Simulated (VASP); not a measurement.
# Mo (Im-3m) in VASP: a series of runs

Runs on Mo. Level: PBE. Tasks: single point.

Everything below comes from runs of VASP 6.6.1. Logs are shortened: lines on timing, memory, paths and dates and some standing lists are left out, and cuts for length are marked.

### Step 1. The cell of the first run

The structure is cubic, space group Im-3m (No. 229). Conventional cell: a = 3.129 Å, b = 3.129 Å, c = 3.129 Å, α = 90.00°, β = 90.00°, γ = 90.00°. Mo (site symmetry m-3m) has 14 Mo at 2.71 to 3.13 Å within 3.6 Å.

### Step 2. Single point, PBE (15.31 Å³/atom)

Contents of INCAR:

```
SYSTEM = Mo
PREC = Accurate ; ENCUT = 500
EDIFF = 1E-6 ; ISMEAR = 1
SIGMA = 0.2 ; LREAL = .False.
LASPH = .True. ; NELM = 120
ALGO = Normal ; ISIF = 2
LWAVE = .False. ; LCHARG = .True.
GGA = PE ; LELF = .True.
LVHAR = .True. ; NBANDS = 13
GGA_COMPAT = .False.
```

Contents of KPOINTS:

```
Automatic mesh
0
Gamma
  18 18 18
  0 0 0
```

Contents of POSCAR:

```
Mo
1.0
   -1.5642723509      1.5642723509      1.5642723509
    1.5642723509     -1.5642723509      1.5642723509
    1.5642723509      1.5642723509     -1.5642723509
Mo
1
Direct
    0.0000000000      0.0000000000      0.0000000000
```

Potentials or basis: VASP PAW PBE potentials, release 64 (Mo_sv).

The run is started by

```
$ cat potpaw_PBE.64/Mo_sv/POTCAR > POTCAR
$ mpirun -np 1 vasp_std > vasp.out
```

OUTCAR:

```text
SYSTEM = Mo
   PREC = Accurate
   ENCUT = 500
   EDIFF = 1E-6
   ISMEAR = 1
   LREAL = .False.
   LASPH = .True.
   NELM = 120
   ISIF = 2
   GGA = PE

 ion  position               nearest neighbor table
   1  0.000  0.000  0.000-

  LATTYP: Found a body centered cubic cell.
 ALAT       =     3.1285447018

  Lattice vectors:

 A1 = (  -1.5642723509,   1.5642723509,   1.5642723509)
 A2 = (   1.5642723509,  -1.5642723509,   1.5642723509)
 A3 = (   1.5642723509,   1.5642723509,  -1.5642723509)

Analysis of symmetry for initial positions (statically):
=====================================================================
 Subroutine PRICEL returns:
 Original cell was already a primitive cell.

 Routine SETGRP: Setting up the symmetry group for a
 body centered cubic supercell.

 Subroutine GETGRP returns: Found 48 space group operations
 (whereof 48 operations were pure point group operations)
 out of a pool of 48 trial point group operations.

The static configuration has the point symmetry O_h .

Analysis of symmetry for dynamics (positions and initial velocities):
=====================================================================
 Subroutine PRICEL returns:
 Original cell was already a primitive cell.

 Routine SETGRP: Setting up the symmetry group for a
 body centered cubic supercell.

 Subroutine GETGRP returns: Found 48 space group operations
 (whereof 48 operations were pure point group operations)
 out of a pool of 48 trial point group operations.

The dynamic configuration has the point symmetry O_h .

 Subroutine INISYM returns: Found 48 space group operations
 (whereof 48 operations are pure point group operations),
 and found     1 'primitive' translations

----------------------------------------------------------------------------------------

                                     Primitive cell

  volume of cell :      15.3108

  direct lattice vectors                    reciprocal lattice vectors
    -1.564272351  1.564272351  1.564272351     0.000000000  0.319637434  0.319637434
     1.564272351 -1.564272351  1.564272351     0.319637434  0.000000000  0.319637434
     1.564272351  1.564272351 -1.564272351     0.319637434  0.319637434  0.000000000

  length of vectors
     2.709399189  2.709399189  2.709399189     0.452035594  0.452035594  0.452035594

  position of ions in fractional coordinates (direct lattice)
     0.000000000  0.000000000  0.000000000

[... 81 lines left out ...]
   ISIF   =      2    stress and relaxation
   ISYM   =      2    0-nonsym 1-usesym 2-fastsym
   POTIM  = 0.5000    time-step for ionic-motion
   TEBEG  =    0.0;   TEEND  =   0.0 temperature during run
   PSTRESS=    0.0 pullay stress
   NELECT =      14.0000    total number of electrons
   NUPDOWN=      -1.0000    fix difference up-down
   EMIN   =  10.00;   EMAX   =-10.00  energy-range for DOS
   EFERMI =   0.00;   METHOD = LEGACY
   ISMEAR =     1;   SIGMA  =   0.20  broadening in eV -4-tet -1-fermi 0-gaus
   EFERMI_NEDOS =   21; number of points for ismear=-14 and -15
   IALGO  =     38    algorithm
   IMIX   =      4    mixing-type and parameters
     AMIX     =   0.40;   BMIX     =  1.00
     AMIX_MAG =   1.60;   BMIX_MAG =  1.00
  volume/ion in A,a.u.               =      15.31       103.32
  Fermi-wavevector in a.u.,A,eV,Ry     =   1.588980  3.002737 34.352778  2.524858
  Thomas-Fermi vector in A             =   2.687900
   LORBIT       =      0    0 simple, 1 ext, 2 COOP (PROOUT), +10 PAW based schemes
   GGA     = PE    functional components
   LHFCALC =     F    Hartree Fock is set to
   AEXX    =    0.0000 exact exchange contribution
   IVDW    =     0    specifies the selected vdW correction
   LEPSILON=     F    determine dielectric tensor
   LRPA    =     F    only Hartree local field effects (RPA)
 non-spin polarized calculation
 Methfessel and Paxton  Order N= 1 SIGMA  =   0.20
  energy-cutoff  :      500.00
  volume of cell :       15.31
 maximum number of plane-waves:       402
   NGX =  9   NGY =  9   NGZ =  9

 number of electron      13.9999998 magnetization

 Free energy of the ion-electron system (eV)
  ---------------------------------------------------
  ext. energy  EPLUGINS =         0.00000000
  ---------------------------------------------------
  free energy    TOTEN  =       -10.91895454 eV

  energy without entropy =      -10.92100956  energy(sigma->0) =      -10.91963955

 E-fermi :  12.9643     XC(G=0): -13.5082

 val. band max:       12.9489312755   @ k =  -0.3889   0.4444   0.2778
 cond. band min:      12.9722494642   @ k =   0.3889   0.1111   0.0000
 fundamental gap:      0.0233181887
 Fermi energy:        12.9642526372

 k-point     1 :       0.0000    0.0000    0.0000
  band No.  band energies     occupation
      1     -48.3557      2.00000
      2     -21.5724      2.00000
      3     -21.5724      2.00000
      4     -21.5724      2.00000
      5       5.6275      2.00000
      6      11.5250      2.00000
      7      11.5250      2.00000
      8      11.5250      2.00000
      9      14.6287     -0.00000
     10      14.6287     -0.00000
     11      27.7932      0.00000
     12      27.7932      0.00000
     13      27.7932      0.00000
[... 354 lines left out ...]
  band No.  band energies     occupation
      1     -48.0679      2.00000
      2     -22.9740      2.00000
      3     -22.0892      2.00000
      4     -21.6504      2.00000
      5       7.9059      2.00000
      6       9.5926      2.00000
      7      12.9722      0.93238
      8      14.5374     -0.00000
      9      15.7159     -0.00000
     10      18.4783      0.00000
     11      24.9271      0.00000
     12      25.8226      0.00000
     13      30.2183      0.00000

 [... further k-points ...]

------------------------ aborting loop because EDIFF is reached ----------------------------------------

  FORCE on cell =-STRESS in cart. coord.  units (eV):
  Direction    XX          YY          ZZ          XY          YZ          ZX
  --------------------------------------------------------------------------------------
  -------------------------------------------------------------------------------------
  Total        0.8656070      0.8656070      0.8656070     -0.0000000     -0.0000000      0.0000000
  in kB       90.5803980     90.5803980     90.5803980     -0.0000000     -0.0000000      0.0000000
  external PRESSURE =      90.5803980 kB  Pullay stress =       0.0000000 kB

 VOLUME and BASIS-vectors are now :
 -----------------------------------------------------------------------------
  energy-cutoff  :      500.00
  volume of cell :       15.31
      direct lattice vectors                 reciprocal lattice vectors
    -1.564272351  1.564272351  1.564272351     0.000000000  0.319637434  0.319637434
     1.564272351 -1.564272351  1.564272351     0.319637434  0.000000000  0.319637434
     1.564272351  1.564272351 -1.564272351     0.319637434  0.319637434  0.000000000

 POSITION                                       TOTAL-FORCE (eV/Angst)
 -----------------------------------------------------------------------------------
      0.00000      0.00000      0.00000         0.000000      0.000000     -0.000000
 -----------------------------------------------------------------------------------
    total drift:                                0.000000     -0.000000      0.000000

  FREE ENERGIE OF THE ION-ELECTRON SYSTEM (eV)
  ---------------------------------------------------
  free  energy   TOTEN  =       -10.9189545438 eV

  energy  without entropy=      -10.9210095621  energy(sigma->0) =      -10.91963955
```

OSZICAR:

```text
N       E                     dE             d eps       ncg     rms          rms(c)
DAV:   1     0.903507900280E+02    0.90351E+02   -0.78556E+03  5168   0.108E+03
DAV:   2    -0.104489898055E+02   -0.10080E+03   -0.97035E+02  5880   0.306E+02
DAV:   3    -0.115531931712E+02   -0.11042E+01   -0.11018E+01  5675   0.320E+01
DAV:   4    -0.115556238948E+02   -0.24307E-02   -0.24307E-02  5780   0.184E+00
DAV:   5    -0.115556393037E+02   -0.15409E-04   -0.15409E-04  5700   0.129E-01    0.154E+01
DAV:   6    -0.110021362910E+02    0.55350E+00   -0.67871E-01  5205   0.102E+01    0.440E+00
DAV:   7    -0.109226645675E+02    0.79472E-01   -0.14360E-01  5620   0.448E+00    0.899E-01
DAV:   8    -0.109188810179E+02    0.37835E-02   -0.38580E-03  5250   0.790E-01    0.185E-01
DAV:   9    -0.109189461110E+02   -0.65093E-04   -0.83828E-05  5950   0.112E-01    0.847E-02
DAV:  10    -0.109189540693E+02   -0.79583E-05   -0.12284E-05  5245   0.416E-02    0.722E-03
DAV:  11    -0.109189545438E+02   -0.47455E-06   -0.10263E-07  3055   0.356E-03
   1 F= -.10918955E+02 E0= -.10919640E+02  d E =0.205502E-02
```

stdout:

```text
POSCAR found type information on POSCAR Mo
 POSCAR found :  1 types and       1 ions
 scaLAPACK will be used
 LDA part: xc-table for (Slater+PW92), standard interpolation
 POSCAR, INCAR and KPOINTS ok, starting setup
 FFT: planning ... GRIDC
 FFT: planning ... GRID_SOFT
 FFT: planning ... GRID
 WAVECAR not read
 entering main loop
```

It took 22 s on 1 thread of Intel Xeon 8481C, shared host; peak memory 0.15 GiB.

Results:

| Quantity | Value |
| --- | --- |
| Free energy | -10.9190 eV |
| Pressure | 9.1 GPa |
| Band gap on the k mesh | zero (bands 7 and 8 overlap by 5.50 eV) |

Levels at points of the mesh, in eV from the Fermi level:
| k point | band 4 | band 5 | band 6 | band 7 | band 8 | band 9 | band 10 | band 11 |
| --- | --- | --- | --- | --- | --- | --- | --- | --- |
| (0.00, 0.00, 0.00) | -34.54 | -7.34 | -1.44 | -1.44 | -1.44 | 1.66 | 1.66 | 14.83 |
| (0.50, 0.00, 0.00) | -34.55 | -5.48 | -3.54 | 1.67 | 1.70 | 2.35 | 4.86 | 11.94 |
| (0.50, 0.50, 0.50) | -35.56 | -5.64 | -5.64 | 4.06 | 4.06 | 4.06 | 9.19 | 9.19 |

Caveat: the cell stands under pressure.

### Step 3. Single point, PBE (16.26 Å³/atom)

This run uses another cell than the first one, of 16.26 Å³/atom.

Contents of INCAR:

```
SYSTEM = Mo
  ALGO = Normal
  EDIFF = 1E-6
  ENCUT = 500
  GGA = PE
  GGA_COMPAT = .False.
  ISIF = 2
  ISMEAR = 1
  LASPH = .True.
  LCHARG = .True.
  LELF = .True.
  LREAL = .False.
  LVHAR = .True.
  LWAVE = .False.
  NBANDS = 13
  NELM = 120
  PREC = Accurate
  SIGMA = 0.2
```

Contents of KPOINTS:

```
k-points
0
Gamma
  18 18 18
  0 0 0
```

Contents of POSCAR:

```
Mo
1.0
   -1.5958823289      1.5958823289      1.5958823289
    1.5958823289     -1.5958823289      1.5958823289
    1.5958823289      1.5958823289     -1.5958823289
Mo
1
Direct
    0.0000000000      0.0000000000      0.0000000000
```

Potentials or basis: VASP PAW PBE potentials, release 64 (Mo_sv).

The run is started by

```
$ cat potpaw_PBE.64/Mo_sv/POTCAR > POTCAR
$ mpirun -np 1 vasp_std > vasp.out
```

OUTCAR:

```text
SYSTEM = Mo
   EDIFF = 1E-6
   ENCUT = 500
   GGA = PE
   ISIF = 2
   ISMEAR = 1
   LASPH = .True.
   LREAL = .False.
   NELM = 120
   PREC = Accurate

 ion  position               nearest neighbor table
   1  0.000  0.000  0.000-

  LATTYP: Found a body centered cubic cell.
 ALAT       =     3.1917646578

  Lattice vectors:

 A1 = (  -1.5958823289,   1.5958823289,   1.5958823289)
 A2 = (   1.5958823289,  -1.5958823289,   1.5958823289)
 A3 = (   1.5958823289,   1.5958823289,  -1.5958823289)

Analysis of symmetry for initial positions (statically):
=====================================================================
 Subroutine PRICEL returns:
 Original cell was already a primitive cell.

 Routine SETGRP: Setting up the symmetry group for a
 body centered cubic supercell.

 Subroutine GETGRP returns: Found 48 space group operations
 (whereof 48 operations were pure point group operations)
 out of a pool of 48 trial point group operations.

The static configuration has the point symmetry O_h .

Analysis of symmetry for dynamics (positions and initial velocities):
=====================================================================
 Subroutine PRICEL returns:
 Original cell was already a primitive cell.

 Routine SETGRP: Setting up the symmetry group for a
 body centered cubic supercell.

 Subroutine GETGRP returns: Found 48 space group operations
 (whereof 48 operations were pure point group operations)
 out of a pool of 48 trial point group operations.

The dynamic configuration has the point symmetry O_h .

 Subroutine INISYM returns: Found 48 space group operations
 (whereof 48 operations are pure point group operations),
 and found     1 'primitive' translations

----------------------------------------------------------------------------------------

                                     Primitive cell
[... 114 lines left out ...]
   GGA     = PE    functional components
   LHFCALC =     F    Hartree Fock is set to
   AEXX    =    0.0000 exact exchange contribution
   IVDW    =     0    specifies the selected vdW correction
   LEPSILON=     F    determine dielectric tensor
   LRPA    =     F    only Hartree local field effects (RPA)
 non-spin polarized calculation
 Methfessel and Paxton  Order N= 1 SIGMA  =   0.20
  energy-cutoff  :      500.00
  volume of cell :       16.26
 maximum number of plane-waves:       426
   NGX =  9   NGY =  9   NGZ =  9

 number of electron      14.0000005 magnetization

 Free energy of the ion-electron system (eV)
  ---------------------------------------------------
  ext. energy  EPLUGINS =         0.00000000
  ---------------------------------------------------
  free energy    TOTEN  =       -10.92357430 eV

  energy without entropy =      -10.92500156  energy(sigma->0) =      -10.92405005

 E-fermi :  11.9935     XC(G=0): -13.1704

 val. band max:       11.9932357999   @ k =  -0.3889   0.4444   0.2778
 cond. band min:      12.0252577445   @ k =   0.3889   0.1111   0.0556
 fundamental gap:      0.0320219446
 Fermi energy:        11.9935327063

 k-point     1 :       0.0000    0.0000    0.0000
  band No.  band energies     occupation
      1     -49.3099      2.00000
      2     -22.6611      2.00000
      3     -22.6611      2.00000
      4     -22.6611      2.00000
      5       4.8691      2.00000
      6      10.6794      2.00000
      7      10.6794      2.00000
      8      10.6794      2.00000
      9      13.5616     -0.00000
     10      13.5616     -0.00000
     11      26.7402      0.00000
     12      26.7402      0.00000
     13      26.7402      0.00000
[... 354 lines left out ...]
  band No.  band energies     occupation
      1     -49.0844      2.00000
      2     -23.8197      2.00000
      3     -23.0912      2.00000
      4     -22.7236      2.00000
      5       7.2700      2.00000
      6       8.8965      2.00000
      7      11.9313      1.49933
      8      13.4547     -0.00000
      9      14.5183     -0.00000
     10      17.0743      0.00000
     11      23.1537      0.00000
     12      24.5820      0.00000
     13      28.4597      0.00000

 [... further k-points ...]

------------------------ aborting loop because EDIFF is reached ----------------------------------------

  FORCE on cell =-STRESS in cart. coord.  units (eV):
  Direction    XX          YY          ZZ          XY          YZ          ZX
  --------------------------------------------------------------------------------------
  -------------------------------------------------------------------------------------
  Total       -0.6833831     -0.6833831     -0.6833831     -0.0000000      0.0000000      0.0000000
  in kB      -67.3460652    -67.3460652    -67.3460652     -0.0000000      0.0000000      0.0000000
  external PRESSURE =     -67.3460652 kB  Pullay stress =       0.0000000 kB

 VOLUME and BASIS-vectors are now :
 -----------------------------------------------------------------------------
  energy-cutoff  :      500.00
  volume of cell :       16.26
      direct lattice vectors                 reciprocal lattice vectors
    -1.595882329  1.595882329  1.595882329     0.000000000  0.313306308  0.313306308
     1.595882329 -1.595882329  1.595882329     0.313306308  0.000000000  0.313306308
     1.595882329  1.595882329 -1.595882329     0.313306308  0.313306308  0.000000000

 POSITION                                       TOTAL-FORCE (eV/Angst)
 -----------------------------------------------------------------------------------
      0.00000      0.00000      0.00000         0.000000      0.000000     -0.000000
 -----------------------------------------------------------------------------------
    total drift:                                0.000000     -0.000000      0.000000

  FREE ENERGIE OF THE ION-ELECTRON SYSTEM (eV)
  ---------------------------------------------------
  free  energy   TOTEN  =       -10.9235742988 eV

  energy  without entropy=      -10.9250015558  energy(sigma->0) =      -10.92405005
```

Run time: 23 s. Hardware: 1 thread of Intel Xeon 8481C, shared host; peak memory 0.15 GiB.

What came out:

```
Free energy            : -10.9236 eV
Pressure               : -6.7 GPa
Band gap on the k mesh : zero (bands 7 and 8 overlap by 5.05 eV)
```

Caveat: the cell stands under tension.

The gap in the log of VASP goes by the Fermi energy; the results here count the filled bands.